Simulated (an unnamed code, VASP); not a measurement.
AlGaAs2: VASP beside the unnamed code

The input INCAR:

```
SYSTEM = AlGaAs2
  PREC = Accurate
  ENCUT = 500
  EDIFF = 1E-6
  ISMEAR = 0
  SIGMA = 0.05
  LREAL = .False.
  LASPH = .True.
  NELM = 120
  ALGO = Normal
  ISIF = 2
  LWAVE = .False.
  LCHARG = .False.
  GGA = PS
  NBANDS = 21
  GGA_COMPAT = .False.
```

KPOINTS

```
Automatic mesh
0
Gamma
  12 12 12
  0 0 0
```

Contents of POSCAR:

```
AlGaAs2
1.0
    2.0042694193      1.1571654887      6.5443087518
   -2.0042694193      1.1571654887      6.5443087518
    0.0000000000     -2.3143309775      6.5443087518
Al Ga As
1 1 2
Direct
    0.9997717125      0.9997717125      0.9997717125
    0.5018301518      0.5018301518      0.5018301518
    0.1250009007      0.1250009007      0.1250009007
    0.6250943652      0.6250943652      0.6250943652
```

Input for the unnamed code:

```yaml
crystal:
  lattice:
    - [2.0042694193, 1.1571654887, 6.5443087518]
    - [-2.0042694193, 1.1571654887, 6.5443087518]
    - [0.0, -2.3143309775, 6.5443087518]
  atoms:
    - { symbol: Al, position: [0.9997717125, 0.9997717125, 0.9997717125] }
    - { symbol: Ga, position: [0.5018301518, 0.5018301518, 0.5018301518] }
    - { symbol: As, position: [0.1250009007, 0.1250009007, 0.1250009007] }
    - { symbol: As, position: [0.6250943652, 0.6250943652, 0.6250943652] }
basis:
  ecutwfc: 420
kpoints:
  mp_grid: { grid: [12, 12, 12] }
hamiltonian:
  xc: pbesol
scf:
  occupations: { method: gaussian, width: 0.05 }
output:
  forces: true
  stress: true
  eigenvalues: true
```

Alike in both runs: task single point; functional PBEsol; k mesh 12 × 12 × 12; occupations gaussian, width 0.05 eV; no spin polarisation.

```csv
,VASP,unnamed code
version,VASP 6.6.1,unnamed code
potentials or method,"VASP PAW PBE potentials, release 64 (Al, Ga_d, As)","scalar-relativistic, plane waves, PAW"
plane-wave cutoff (eV),500,420
valence electrons in the cell,26,46
```

|  | VASP | unnamed code | unnamed code less VASP |
| --- | --- | --- | --- |
| gap on the k mesh at the Fermi level (eV) | 0.83 | 0.82 | -0.008 |
| least direct gap on the mesh (eV) | 0.83 | 0.82 | -0.008 |
| pressure (GPa) | 0.2 | 0.0 | -0.20 |
| traceless stress, the component that is largest in VASP (GPa) | 0.53 | 0.53 | -0.006 |
| rms of the force components (eV/Å) | 0.126 | 0.125 | -0.0009 |

VASP's potentials were made for PBE, not for PBEsol. Atom by atom the forces differ by 0.003 eV/Å (rms over components). The functional is the same, so the differences come from potentials, cutoffs and numerics. VASP's potentials hold 26 valence electrons a cell and the unnamed code's 46, so a difference there can come from the potentials and not from the codes.

Cost of the runs:

|  | VASP | unnamed code |
| --- | --- | --- |
| wall time | not given | 14 s |
| run on | 1 core | 1 thread |
| processor | virtual AMD Turin | AMD EPYC 9R45 (Zen 5) |
| launch command | `mpirun -np 1 vasp_std > vasp.out` | `dft run input.yaml --threads 1 --pin off --max-ram 2560MiB --backend cpu --events-out ev --progress --plain --runs-dir out` |

Each run was timed once on a shared host, so it is rough. A time includes anything else that the run computed. The unnamed code was a development build.
